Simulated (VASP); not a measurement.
A run of VASP 6.6.1 is set up as follows.

File INCAR:

```
SYSTEM = TaTi4
ALGO = Normal
EDIFF = 1E-6
ENCUT = 500
GGA = PE
GGA_COMPAT = .FALSE.
ISIF = 2
ISMEAR = 0
LASPH = .TRUE.
LCHARG = .FALSE.
LREAL = .FALSE.
LWAVE = .FALSE.
NBANDS = 38
NELM = 120
PREC = Accurate
SIGMA = 0.2
```

File KPOINTS:

```
k-points
0
G
  4 4 3
  0 0 0
```

Contents of POSCAR:

```
TaTi4
1.0
    3.7869614228      0.0000000000      0.0000000000
    0.0000000000      3.7869614228      0.0000000000
    0.0000000000      0.0000000000      6.8619678626
Ti Ta
4 1
Direct
    0.0000000000      0.5000000000      0.7935812302
    0.5000000000      0.0000000000      0.7935812302
    0.0000000000      0.5000000000      0.2064187698
    0.5000000000      0.0000000000      0.2064187698
    0.5000000000      0.5000000000      0.5000000000
```

Potentials or basis: VASP PAW PBE potentials, release 64 (Ti_sv, Ta_pv).

Run with:

```bash
$ cat potpaw_PBE.64/Ti_sv/POTCAR potpaw_PBE.64/Ta_pv/POTCAR > POTCAR
$ mpirun -np 1 vasp_std > vasp.out
```

Task: What does it give for the pressure?

Result: -0.6 GPa.

Task: Predict the largest force.

Result: 0.061 eV/Å.

Stress tensor (GPa, compression positive):
```
-0.49  0.00  0.00
 0.00 -0.49  0.00
 0.00  0.00 -0.85
```

Caveat: the k points lie up to 0.41 Å⁻¹ apart, too coarse for converged energies and pressures of a metal.

Time and hardware: the PBE single point behind this (5 atoms in its input) took 40 s (wall time) on one MPI rank of Intel Xeon 8481C. The host was shared, so the time is rough.
